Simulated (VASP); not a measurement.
Write the native input for VASP 6.6.1 that does the following.

```yaml
Task: single point
Functional: HSE06
Potentials_or_basis: VASP PAW PBE potentials, release 64 (H)
Cutoff: 520 eV
k_mesh: 1 × 1 × 1
Occupations: fermi-dirac, width 0.01 eV
Spin: no spin polarisation
Dipole_correction: no
Grid_for_exact_exchange_PRECFOCK: Normal
Further_INCAR_settings: ALGO = Normal; EDIFF = 1e-07; NBANDS = 8
Share_of_exact_exchange: 0.25
Screening_parameter: 0.2079 1/Å
```

System: H2, in a box.

```
H
1.0
    12.00000    0.00000    0.00000
     0.00000   12.30000    0.00000
     0.00000    0.00000   12.60000
H
2
Cartesian
  6.0000 6.1500 5.9250
  6.0000 6.1500 6.6750
```

These files were run (other wordings do the same):

POSCAR

```
H
1.0
   12.0000000000      0.0000000000      0.0000000000
    0.0000000000     12.3000000000      0.0000000000
    0.0000000000      0.0000000000     12.6000000000
H
2
Direct
    0.5000000000      0.5000000000      0.4702380952
    0.5000000000      0.5000000000      0.5297619048
```

INCAR.step1

```
SYSTEM = H
PREC     = Accurate       ! precision mode
ENCUT    = 520            ! plane-wave cutoff, eV
EDIFF    = 1E-5           ! SCF threshold, eV
ISMEAR   = -1             ! smearing method
SIGMA    = 0.01           ! smearing width, eV
LREAL    = .FALSE.        ! projectors in reciprocal space
LASPH    = .TRUE.         ! aspherical terms in the spheres
NELM     = 100            ! most SCF steps
ALGO     = Normal         ! electronic algorithm
ISIF     = 2              ! what is computed and relaxed
LWAVE    = .TRUE.         ! write WAVECAR
GGA      = PE             ! functional
NBANDS   = 8              ! bands
```

INCAR.step2

```
SYSTEM = H
PREC     = Accurate       ! precision mode
ENCUT    = 520            ! plane-wave cutoff, eV
EDIFF    = 1E-7           ! SCF threshold, eV
ISMEAR   = -1             ! smearing method
SIGMA    = 0.01           ! smearing width, eV
LREAL    = .FALSE.        ! projectors in reciprocal space
LASPH    = .TRUE.         ! aspherical terms in the spheres
NELM     = 100            ! most SCF steps
ALGO     = Normal         ! electronic algorithm
ISIF     = 2              ! what is computed and relaxed
LWAVE    = .FALSE.        ! write WAVECAR
LCHARG   = .TRUE.         ! write CHGCAR
GGA      = PE             ! functional
LHFCALC  = .TRUE.         ! exact exchange
HFSCREEN = 0.2079         ! screening, 1/A
PRECFOCK = Normal       
LELF     = .TRUE.         ! ELF
LVHAR    = .TRUE.       
ISTART   = 1            
NBANDS   = 8              ! bands
```

KPOINTS

```
regular mesh
0
G
  1 1 1
  0 0 0
```

Potentials or basis: VASP PAW PBE potentials, release 64 (H).

The run is started by

```sh
$ cat potpaw_PBE.64/H/POTCAR > POTCAR
$ cp INCAR.step1 INCAR
$ mpirun -np 1 vasp_gam > vasp.out
$ cp INCAR.step2 INCAR
$ mpirun -np 1 vasp_gam > vasp.out
```

It gave:

The largest force is 0.192 eV/Å and the gap between the frontier levels is 11.42 eV.

Caveat: the PAW data sets were made with another functional, which shifts forces and pressure a little.

It took 7.7 min on 1 thread of Intel(R) Xeon(R) Platinum 8488C (Sapphire Rapids), on a shared host, peak memory 1.4 GiB.
